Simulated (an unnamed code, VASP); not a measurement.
**C: VASP beside the unnamed code**

The input INCAR:

```
PREC = Accurate ; ENCUT = 520
EDIFF = 1E-6 ; ISMEAR = 0
SIGMA = 0.01 ; LREAL = F
LASPH = T ; NELM = 80
ALGO = Normal ; ISIF = 2
LWAVE = F ; LCHARG = F
GGA = CA ; NBANDS = 36
```

Contents of KPOINTS:

```
Automatic mesh
0
Gamma
  18 18 2
```

File POSCAR:

```
C
1.0
    2.4448076995      0.0000000000      0.0000000000
   -1.2224038498      2.1172655752      0.0000000000
    0.0000000000      0.0000000000     20.7271082460
C
12
Direct
    0.0000000000      0.0000000000      0.9196873279
    0.3333333333      0.6666666667      0.9196612247
    0.0000000000      0.0000000000      0.7470054420
    0.3333333333      0.6666666667      0.7469793388
    0.6666666667      0.3333333333      0.2530206612
    0.0000000000      0.0000000000      0.2529945580
    0.6666666667      0.3333333333      0.0803387753
    0.0000000000      0.0000000000      0.0803126721
    0.3333333333      0.6666666667      0.5863539946
    0.6666666667      0.3333333333      0.5863278913
    0.3333333333      0.6666666667      0.4136721087
    0.6666666667      0.3333333333      0.4136460054
```

Input for the unnamed code:

```yaml
crystal:
  lattice:
    - [2.4448076995, 0.0, 0.0]
    - [-1.2224038498, 2.1172655752, 0.0]
    - [0.0, 0.0, 20.727108246]
  atoms:
    - { symbol: C, position: [0.0, 0.0, 0.9196873279] }
    - { symbol: C, position: [0.3333333333, 0.6666666667, 0.9196612247] }
    - { symbol: C, position: [0.0, 0.0, 0.747005442] }
    - { symbol: C, position: [0.3333333333, 0.6666666667, 0.7469793388] }
    - { symbol: C, position: [0.6666666667, 0.3333333333, 0.2530206612] }
    - { symbol: C, position: [0.0, 0.0, 0.252994558] }
    - { symbol: C, position: [0.6666666667, 0.3333333333, 0.0803387753] }
    - { symbol: C, position: [0.0, 0.0, 0.0803126721] }
    - { symbol: C, position: [0.3333333333, 0.6666666667, 0.5863539946] }
    - { symbol: C, position: [0.6666666667, 0.3333333333, 0.5863278913] }
    - { symbol: C, position: [0.3333333333, 0.6666666667, 0.4136721087] }
    - { symbol: C, position: [0.6666666667, 0.3333333333, 0.4136460054] }
basis:
  ecutwfc: 420
kpoints:
  mp_grid: { grid: [18, 18, 2] }
hamiltonian:
  xc: lda
scf:
  occupations: { method: gaussian, width: 0.01 }
output:
  forces: true
  stress: true
  eigenvalues: true
  write_density: true
  write_potential: true
  elf: true
  volumetric_format: npy
```

Alike in both runs: task single point; functional LDA; k mesh 18 × 18 × 2; occupations gaussian, width 0.01 eV; no spin polarisation.

|  | VASP | unnamed code |
| --- | --- | --- |
| version | VASP 6.6.1 | unnamed code |
| potentials or method | VASP PAW LDA potentials, release 64 (C) | scalar-relativistic, plane waves, PAW |
| plane-wave cutoff (eV) | 520 | 420 |
| valence electrons in the cell | 48 | 48 |

|  | VASP | unnamed code | unnamed code less VASP |
| --- | --- | --- | --- |
| gap on the k mesh at the Fermi level (eV) | 0.23 | 0.23 | -0.001 |
| least direct gap on the mesh (eV) | 0.23 | 0.23 | 0.000 |
| pressure (GPa) | 0.8 | 0.0 | -0.78 |
| traceless stress, the component that is largest in VASP (GPa) | -0.93 | -0.03 | +0.903 |

LDA's correlation is that of Perdew and Zunger in VASP and of Perdew and Wang (1992) in the unnamed code.

Run times:

- unnamed code: 21 s of wall time on 1 thread of an Arm Neoverse V1, started by `dft run input.yaml --threads 1 --pin off --max-ram 2560MiB --backend cpu --events-out ev --progress --plain --runs-dir out`.

Each run was timed once on a host shared with other jobs, which can slow it. A run may also have computed things that aren't shown. The unnamed code was a development build. These times show the scale of the cost.
